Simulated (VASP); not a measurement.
Write the native input for VASP 6.6.1 that does the following.

```
Task                   : single point
Functional             : LDA
Potentials or basis    : VASP PAW LDA potentials, release 64 (Sr_sv, Cl)
Cutoff                 : 500 eV
k mesh                 : 4 × 4 × 4
Occupations            : gaussian, width 0.01 eV
Spin                   : no spin polarisation
Dipole correction      : no
Further INCAR settings : ALGO = Normal; EDIFF = 1e-06; NBANDS = 19
```

The structure of SrCl2 lies in POSCAR:

```
SrCl2
1.0
    0.0000000000      3.3994153680      3.3994153680
    3.3994153680      0.0000000000      3.3994153680
    3.3994153680      3.3994153680      0.0000000000
Sr Cl
1 2
Direct
    0.0000000000      0.0000000000      0.0000000000
    0.2500000000      0.2500000000      0.2500000000
    0.7500000000      0.7500000000      0.7500000000
```

These files were run (other wordings do the same):

INCAR

```
SYSTEM = SrCl2
ALGO = Normal ; EDIFF = 1E-6
ENCUT = 500 ; GGA_COMPAT = .FALSE.
ISIF = 2 ; ISMEAR = 0
LASPH = .TRUE. ; LCHARG = .FALSE.
LREAL = .FALSE. ; LWAVE = .FALSE.
NBANDS = 19 ; NELM = 120
PREC = Accurate ; SIGMA = 0.01
```

KPOINTS

```
k-points
0
G
  4 4 4
  0 0 0
```

Potentials or basis: VASP PAW LDA potentials, release 64 (Sr_sv, Cl).

The run is started by

```sh
$ cat potpaw_LDA.64/Sr_sv/POTCAR potpaw_LDA.64/Cl/POTCAR > POTCAR
$ mpirun -np 1 vasp_std > vasp.out
```

Results of the run:

| Property | Result |
| --- | --- |
| Pressure | 0.2 GPa |
| Band gap on the k mesh | 5.09 eV |

It took 5.4 s on 1 thread of Intel Xeon 8481C, on a shared host, peak memory 0.17 GiB.
